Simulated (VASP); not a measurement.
# ScWSe2O2 (P-4m2) in VASP: single point with PBE

Aim: the single point of ScWSe2O2 with PBE.

All numbers are computed with VASP 6.6.1; they aren't measurements. Logs are shortened: lines on timing, memory, paths and dates and some standing lists are left out, and cuts for length are marked.

## Step 1: The cell of the first run

It takes space group P-4m2 (No. 115, tetragonal). Conventional cell: a = 4.037 Å, b = 4.037 Å, c = 6.829 Å, α = 90.00°, β = 90.00°, γ = 90.00°. Within 2.9 Å of Sc (site symmetry -4m2) lie 4 O at 2.13 Å and 4 Se at 2.82 Å and 4 W at 2.85 Å. W (site symmetry -4m2) has 4 O at 2.13 Å and 4 Se at 2.82 Å and 4 Sc at 2.85 Å within 2.9 Å. Se (site symmetry 2mm) has 5 O at 2.65 to 3.14 Å and 2 Sc at 2.82 Å and 2 W at 2.82 Å within 3.5 Å. O (site symmetry 2mm) has 2 Sc at 2.13 Å and 2 W at 2.13 Å and 1 Se at 2.65 Å within 2.8 Å.

The cell was generated, and may not be a known phase.

## Step 2: Single point, PBE

INCAR

```
PREC     = Accurate       # precision mode
ENCUT    = 600            # plane-wave cutoff, eV
EDIFF    = 1E-6           # SCF threshold, eV
ISMEAR   = 0              # smearing method
SIGMA    = 0.15           # smearing width, eV
LREAL    = F              # projectors in reciprocal space
LASPH    = T              # aspherical terms in the spheres
NELM     = 120            # most SCF steps
ALGO     = Normal         # electronic algorithm
ISIF     = 2              # what is computed and relaxed
LWAVE    = F              # write WAVECAR
LCHARG   = T              # write CHGCAR
GGA      = PE             # functional
LELF     = T              # ELF
LVHAR    = T            
NBANDS   = 34             # bands
GGA_COMPAT= F
```

KPOINTS

```
regular mesh
0
Gamma
  3 3 2
```

POSCAR

```
ScWSe2O2
1.0
    4.0367032499      0.0000000000      0.0000000000
    0.0000000000      4.0367032499      0.0000000000
    0.0000000000      0.0000000000      6.8287676008
Sc W Se O
1 1 2 2
Direct
    0.0000000000      0.0000000000      0.0000000000
    0.5000000000      0.5000000000      0.0000000000
    0.5000000000      0.0000000000      0.7108286499
    0.0000000000      0.5000000000      0.2891713501
    0.5000000000      0.0000000000      0.0992902768
    0.0000000000      0.5000000000      0.9007097232
```

Potentials or basis: VASP PAW PBE potentials, release 64 (Sc_sv, W_sv, Se, O).

Started as:

```console
cat potpaw_PBE.64/Sc_sv/POTCAR potpaw_PBE.64/W_sv/POTCAR potpaw_PBE.64/Se/POTCAR potpaw_PBE.64/O/POTCAR > POTCAR
mpirun -np 1 vasp_std > vasp.out
```

OUTCAR:

```text
PREC = Accurate
   ENCUT = 600
   EDIFF = 1E-6
   ISMEAR = 0
   LREAL = F
   LASPH = T
   NELM = 120
   ISIF = 2
   GGA = PE

 ion  position               nearest neighbor table
   1  0.000  0.000  0.000-   5 2.13   6 2.13   6 2.13   5 2.13   4 2.82   3 2.82   3 2.82   4 2.82
                             2 2.85   2 2.85   2 2.85   2 2.85
   2  0.500  0.500  0.000-   5 2.13   6 2.13   5 2.13   6 2.13   3 2.82   3 2.82   4 2.82   4 2.82
                             1 2.85   1 2.85   1 2.85   1 2.85
   3  0.500  0.000  0.711-   1 2.82   2 2.82   2 2.82   1 2.82
   4  0.000  0.500  0.289-   1 2.82   2 2.82   1 2.82   2 2.82
   5  0.500  0.000  0.099-   1 2.13   2 2.13   2 2.13   1 2.13
   6  0.000  0.500  0.901-   1 2.13   2 2.13   1 2.13   2 2.13

  LATTYP: Found a simple tetragonal cell.
 ALAT       =     4.0367032499
 C/A-ratio  =     1.6916694585

  Lattice vectors:

 A1 = (   4.0367032499,   0.0000000000,   0.0000000000)
 A2 = (   0.0000000000,   4.0367032499,   0.0000000000)
 A3 = (   0.0000000000,   0.0000000000,   6.8287676008)

Analysis of symmetry for initial positions (statically):
=====================================================================
 Subroutine PRICEL returns:
 Original cell was already a primitive cell.

 Routine SETGRP: Setting up the symmetry group for a
 simple tetragonal supercell.

 Subroutine GETGRP returns: Found  8 space group operations
 (whereof  8 operations were pure point group operations)
 out of a pool of 16 trial point group operations.

The static configuration has the point symmetry D_2d.

Analysis of symmetry for dynamics (positions and initial velocities):
=====================================================================
 Subroutine PRICEL returns:
 Original cell was already a primitive cell.

 Routine SETGRP: Setting up the symmetry group for a
 simple tetragonal supercell.

 Subroutine GETGRP returns: Found  8 space group operations
 (whereof  8 operations were pure point group operations)
 out of a pool of 16 trial point group operations.

The dynamic configuration has the point symmetry D_2d.

 Subroutine INISYM returns: Found  8 space group operations
 (whereof  8 operations are pure point group operations),
 and found     1 'primitive' translations

----------------------------------------------------------------------------------------

                                     Primitive cell

  volume of cell :     111.2746

  direct lattice vectors                    reciprocal lattice vectors
     4.036703250  0.000000000  0.000000000     0.247726904  0.000000000  0.000000000
[... 79 lines left out ...]
   IBRION =     -1    ionic relax: 0-MD 1-quasi-New 2-CG
   NFREE  =      0    steps in history (QN), initial steepest desc. (CG)
   ISIF   =      2    stress and relaxation
   ISYM   =      2    0-nonsym 1-usesym 2-fastsym
   POTIM  = 0.5000    time-step for ionic-motion
   TEBEG  =    0.0;   TEEND  =   0.0 temperature during run
   PSTRESS=    0.0 pullay stress
   NELECT =      49.0000    total number of electrons
   NUPDOWN=      -1.0000    fix difference up-down
   EMIN   =  10.00;   EMAX   =-10.00  energy-range for DOS
   EFERMI =   0.00;   METHOD = LEGACY
   ISMEAR =     0;   SIGMA  =   0.15  broadening in eV -4-tet -1-fermi 0-gaus
   EFERMI_NEDOS =   21; number of points for ismear=-14 and -15
   IALGO  =     38    algorithm
   IMIX   =      4    mixing-type and parameters
     AMIX     =   0.40;   BMIX     =  1.00
     AMIX_MAG =   1.60;   BMIX_MAG =  1.00
  volume/ion in A,a.u.               =      18.55       125.15
  Fermi-wavevector in a.u.,A,eV,Ry     =   1.245494  2.353642 21.106099  1.551255
  Thomas-Fermi vector in A             =   2.379713
   LORBIT       =      0    0 simple, 1 ext, 2 COOP (PROOUT), +10 PAW based schemes
   GGA     = PE    functional components
   LHFCALC =     F    Hartree Fock is set to
   AEXX    =    0.0000 exact exchange contribution
   IVDW    =     0    specifies the selected vdW correction
   LEPSILON=     F    determine dielectric tensor
   LRPA    =     F    only Hartree local field effects (RPA)
 non-spin polarized calculation
 Gauss-broadening in eV      SIGMA  =   0.15
  energy-cutoff  :      600.00
  volume of cell :      111.27
 maximum number of plane-waves:      3744
   NGX = 17   NGY = 17   NGZ = 27

 number of electron      48.9999999 magnetization

 Free energy of the ion-electron system (eV)
  ---------------------------------------------------
  ext. energy  EPLUGINS =         0.00000000
  ---------------------------------------------------
  free energy    TOTEN  =       -43.46773816 eV

  energy without entropy =      -43.44213018  energy(sigma->0) =      -43.45493417

 E-fermi :   3.9390     XC(G=0):  -9.8190

 val. band max:        3.8518785419   @ k =   0.3333   0.0000   0.0000
 cond. band min:       4.1235978281   @ k =   0.3333   0.3333   0.0000
 fundamental gap:      0.2717192861
 Fermi energy:         3.9389894518

 k-point     1 :       0.0000    0.0000    0.0000
  band No.  band energies     occupation
      1     -71.9015      2.00000
      2     -45.2597      2.00000
      3     -36.0479      2.00000
      4     -36.0479      2.00000
      5     -36.0255      2.00000
      6     -24.0289      2.00000
[... 211 lines left out ...]
     33       8.1664      0.00000
     34       9.3016      0.00000

------------------------ aborting loop because EDIFF is reached ----------------------------------------

  FORCE on cell =-STRESS in cart. coord.  units (eV):
  Direction    XX          YY          ZZ          XY          YZ          ZX
  --------------------------------------------------------------------------------------
  -------------------------------------------------------------------------------------
  Total        0.3706958      0.3706958      0.2504335      0.0000000      0.0000000     -0.0000000
  in kB        5.3374315      5.3374315      3.6058449      0.0000000      0.0000000     -0.0000000
  external PRESSURE =       4.7602360 kB  Pullay stress =       0.0000000 kB

 VOLUME and BASIS-vectors are now :
 -----------------------------------------------------------------------------
  energy-cutoff  :      600.00
  volume of cell :      111.27
      direct lattice vectors                 reciprocal lattice vectors
     4.036703250  0.000000000  0.000000000     0.247726904  0.000000000  0.000000000
     0.000000000  4.036703250  0.000000000     0.000000000  0.247726904  0.000000000
     0.000000000  0.000000000  6.828767601     0.000000000  0.000000000  0.146439308

 POSITION                                       TOTAL-FORCE (eV/Angst)
 -----------------------------------------------------------------------------------
      0.00000      0.00000      0.00000         0.000000     -0.000000      0.000000
      2.01835      2.01835      0.00000         0.000000      0.000000      0.000000
      2.01835      0.00000      4.85408        -0.000000     -0.000000     -0.027651
      0.00000      2.01835      1.97468         0.000000     -0.000000      0.027651
      2.01835      0.00000      0.67803         0.000000     -0.000000      0.062009
      0.00000      2.01835      6.15074         0.000000     -0.000000     -0.062009
 -----------------------------------------------------------------------------------
    total drift:                                0.000000     -0.000000     -0.000000

  FREE ENERGIE OF THE ION-ELECTRON SYSTEM (eV)
  ---------------------------------------------------
  free  energy   TOTEN  =       -43.4677381562 eV

  energy  without entropy=      -43.4421301763  energy(sigma->0) =      -43.45493417
```

stdout:

```text
POSCAR found type information on POSCAR ScW SeO
 POSCAR found :  4 types and       6 ions
 scaLAPACK will be used
 LDA part: xc-table for (Slater+PW92), standard interpolation
 POSCAR, INCAR and KPOINTS ok, starting setup
 FFT: planning ... GRIDC
 FFT: planning ... GRID_SOFT
 FFT: planning ... GRID
 WAVECAR not read
 entering main loop
```

Wall time 27 s (1 thread of Intel Xeon 8481C, shared host); peak memory 0.25 GiB.

What came out:

```
Free energy            : -43.4677 eV
Pressure               : 0.5 GPa
Largest force          : 0.062 eV/Å
Band gap on the k mesh : zero (an odd number of electrons rules out a gap without spin polarisation)
```

Forces in eV/Å, atoms in the order of the input:
```
Sc   0.000  0.000  0.000
W    0.000  0.000  0.000
Se   0.000  0.000 -0.028
Se   0.000  0.000  0.028
O    0.000  0.000  0.062
O    0.000  0.000 -0.062
```

Stress tensor (GPa, compression positive):
```
0.53 0.00 0.00
0.00 0.53 0.00
0.00 0.00 0.36
```

Caveat: the k points lie up to 0.52 Å⁻¹ apart, too coarse for converged energies and pressures of a metal; spin-orbit coupling is left out, which moves the levels of the heavy elements; this functional lacks dispersion, which binds layers or chains, so the pressure and a relaxed spacing across them are unreliable; an odd number of electrons without spin polarisation forces a metal; a magnetic or distorted state may lie lower.

The gap in the log of VASP goes by the Fermi energy; the results here count the filled bands.